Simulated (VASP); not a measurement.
A run of VASP 6.6.1 is set up as follows.

POSCAR

```
W
1.0
    2.7557021180      0.0000000000      0.0000000000
   -1.3778510590      2.3865080394      0.0000000000
    0.0000000000      0.0000000000      4.9596458941
W
2
Direct
    0.0000000000      0.0000000000      0.0000000000
    0.3333333333      0.6666666667      0.5000000000
```

INCAR.step1

```
ALGO     = Normal         # electronic algorithm
EDIFF    = 1E-4           # SCF threshold, eV
ENCUT    = 520            # plane-wave cutoff, eV
GGA      = PE             # functional
ISMEAR   = 0              # smearing method
LASPH    = T              # aspherical terms in the spheres
LCHARG   = F              # write CHGCAR
LREAL    = F              # projectors in reciprocal space
LWAVE    = T              # write WAVECAR
NBANDS   = 21             # bands
NELM     = 80             # most SCF steps
PREC     = Accurate       # precision mode
SIGMA    = 0.1            # smearing width, eV
```

Contents of INCAR.step2:

```
ALGO     = Normal         # electronic algorithm
EDIFF    = 1E-6           # SCF threshold, eV
ENCUT    = 520            # plane-wave cutoff, eV
ISIF     = 2              # what is computed and relaxed
ISMEAR   = 0              # smearing method
ISTART   = 1            
LASPH    = T              # aspherical terms in the spheres
LCHARG   = T              # write CHGCAR
LELF     = T              # ELF
LMIXTAU  = T            
LREAL    = F              # projectors in reciprocal space
LVHAR    = T            
LWAVE    = F              # write WAVECAR
METAGGA  = R2SCAN         # meta-GGA
NBANDS   = 21             # bands
NELM     = 80             # most SCF steps
PREC     = Accurate       # precision mode
SIGMA    = 0.1            # smearing width, eV
```

File KPOINTS:

```
k-points
0
Gamma
  18 18 10
```

Potentials or basis: VASP PAW PBE potentials, release 64 (W_sv).

Command:

```bash
$ cat potpaw_PBE.64/W_sv/POTCAR > POTCAR
$ cp INCAR.step1 INCAR
$ mpirun -np 1 vasp_std > vasp.out
$ cp INCAR.step2 INCAR
$ mpirun -np 1 vasp_std > vasp.out
```

(1) Predict the band gap on the k mesh.

(2) Predict the pressure.

Answers

(1) zero (bands 14 and 15 overlap by 1.79 eV).

(2) 1.1 GPa.

Caveat: the PAW data sets were made with another functional, which shifts forces and pressure a little; spin-orbit coupling is left out, which moves the levels of the heavy elements.

Cost: the r2SCAN single point behind this (2 atoms in its input) needed 6.8 min of wall time on one MPI rank of Intel Xeon 8481C. The host was shared with other jobs, which can slow a run.
